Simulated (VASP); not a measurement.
Set up this calculation in VASP 6.6.1, as the native input.

- Task: single point
- Functional: PBE
- Dispersion: D3(BJ)
- Potentials or basis: VASP PAW PBE potentials, release 64 (Li_sv, S)
- Cutoff: 650 eV
- k mesh: 6 × 6 × 1
- Occupations: gaussian, width 0.1 eV
- Spin: no spin polarisation
- Dipole correction: yes
- Further INCAR settings: ALGO = Normal; EDIFF = 1e-06; NBANDS = 24; NELMDL = -8

The structure of LiS2 lies in POSCAR:

```
LiS2
1.0
    3.0960591084      0.0000000030      0.0000000000
   -1.5480295568      2.6812658380      0.0000000000
    0.0000000000      0.0000000000     38.8230511200
Li S
2 4
Direct
    0.0000000000      0.0000000000      0.2126342556
    0.0000000000      0.0000000000      0.3540393922
    0.3333333333      0.6666666667      0.1711278293
    0.6666666667      0.3333333333      0.2585596015
    0.6666666667      0.3333333333      0.3081140464
    0.3333333333      0.6666666667      0.3955458186
```

One way to write it, as run:

INCAR

```
  ALGO = Normal
  DIPOL = 0.5 0.5 0.283
  EDIFF = 1E-6
  ENCUT = 650
  GGA = PE
  GGA_COMPAT = F
  IDIPOL = 3
  ISIF = 2
  ISMEAR = 0
  IVDW = 12
  LASPH = T
  LCHARG = T
  LDIPOL = T
  LELF = T
  LREAL = F
  LVACPOTAV = T
  LVHAR = T
  LWAVE = F
  NBANDS = 24
  NELM = 120
  NELMDL = -8
  PREC = Accurate
  SIGMA = 0.1
```

KPOINTS

```
k-points
0
Gamma
  6 6 1
```

Potentials or basis: VASP PAW PBE potentials, release 64 (Li_sv, S).

Run with:

```console
$ cat potpaw_PBE.64/Li_sv/POTCAR potpaw_PBE.64/S/POTCAR > POTCAR
$ mpirun -np 1 vasp_std > vasp.out
```

It gave:

| Property | Result |
| --- | --- |
| Largest force | 0.198 eV/Å |
| Band gap on the k mesh | zero (bands 15 and 16 overlap by 2.76 eV) |
| Dispersion energy per atom | -0.270 eV |

Caveat: the k points lie up to 0.39 Å⁻¹ apart, too coarse for converged energies and pressures of a metal.

Wall time 3.7 min on 1 thread of Intel Xeon 8481C, with other jobs on the host, peak memory 0.58 GiB.
